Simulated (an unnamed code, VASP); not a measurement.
**GaAs in VASP and in the unnamed code**

```
CELL_PARAMETERS angstrom
0.00000 2.46948 3.70422
2.46948 0.00000 3.70422
2.46948 2.46948 0.00000
ATOMIC_POSITIONS crystal
Ga 0.00000 0.00000 0.00000
As 0.75000 0.75000 0.75000
```

Alike in both runs: task single point; functional r2SCAN; k mesh 10 × 10 × 10; occupations gaussian, width 0.05 eV; no spin polarisation.

|  | VASP | unnamed code |
| --- | --- | --- |
| version | VASP 6.6.1 | unnamed code |
| potentials or method | VASP PAW PBE potentials, release 64 (Ga_d, As) | scalar-relativistic, plane waves, PAW |
| plane-wave cutoff (eV) | 520 | 500 |
| valence electrons in the cell | 18 | 28 |

|  | VASP | unnamed code | unnamed code less VASP |
| --- | --- | --- | --- |
| gap on the k mesh at the Fermi level (eV) | none | none | - |
| pressure (GPa) | 0.5 | 0.5 | -0.05 |
| traceless stress, the component that is largest in VASP (GPa) | -14.88 | -14.96 | -0.084 |

VASP's potentials were made for PBE, not for r2SCAN. A gap of «none» marks a metal or a gap that the smearing closes. VASP's potentials hold 18 valence electrons a cell and the unnamed code's 28, so a difference there can come from the potentials and not from the codes.

Time and hardware:

|  | VASP | unnamed code |
| --- | --- | --- |
| wall time | not given | 14 s |
| run on | 1 core | 1 thread |
| processor | AMD EPYC 7R13 | Intel Xeon at 2.7 GHz |
| launch command | `mpirun -np 1 vasp_std > vasp.out` | `dft run input.yaml --threads 1 --pin off --max-ram 2560MiB --backend cpu --events-out ev --progress --plain --runs-dir out` |

Each run was timed once on a host shared with other jobs, which can slow it. A run may also have computed things that aren't shown. The unnamed code was a development build.
